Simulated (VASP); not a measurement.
A run of VASP 6.6.1 is set up as follows.

INCAR

```
SYSTEM = Ir4W
PREC = Accurate
ENCUT = 500
EDIFF = 1E-6
ISMEAR = 0
SIGMA = 0.2
LREAL = .False.
LASPH = .True.
NELM = 120
ALGO = Normal
ISIF = 2
LWAVE = .False.
LCHARG = .False.
GGA = PE
NBANDS = 33
GGA_COMPAT = .False.
```

KPOINTS

```
Automatic mesh
0
Gamma
  5 5 5
  0 0 0
```

POSCAR

```
Ir4W
1.0
   -2.4198871412      2.4198871412      3.7639009311
    2.4198871412     -2.4198871412      3.7639009311
    2.4198871412      2.4198871412     -3.7639009311
Ir W
4 1
Direct
    0.3265904143      0.3265904143      0.0000000000
    0.6734095857      0.6734095857      0.0000000000
    0.5000000000      0.0000000000      0.5000000000
    0.0000000000      0.5000000000      0.5000000000
    0.0000000000      0.0000000000      0.0000000000
```

Potentials or basis: VASP PAW PBE potentials, release 64 (Ir, W_sv).

Command:

```sh
$ cat potpaw_PBE.64/Ir/POTCAR potpaw_PBE.64/W_sv/POTCAR > POTCAR
$ mpirun -np 1 vasp_std > vasp.out
```

Problem. Estimate the largest force.

Solution. 0.041 eV/Å.

Problem. What does it give for the band gap on the k mesh?

Solution. Zero (bands 25 and 26 overlap by 0.40 eV).

Forces on the atoms (eV/Å):
```
Ir   0.000  0.000  0.041
Ir   0.000  0.000 -0.041
Ir   0.000  0.000  0.000
Ir   0.000  0.000  0.000
W    0.000  0.000  0.000
```

Caveat: spin-orbit coupling is left out, which moves the levels of the heavy elements.

Cost: the PBE single point behind this (5 atoms in its input) took 98 s of wall time on one MPI rank of Intel Xeon (Emerald Rapids). The host was shared with other jobs.
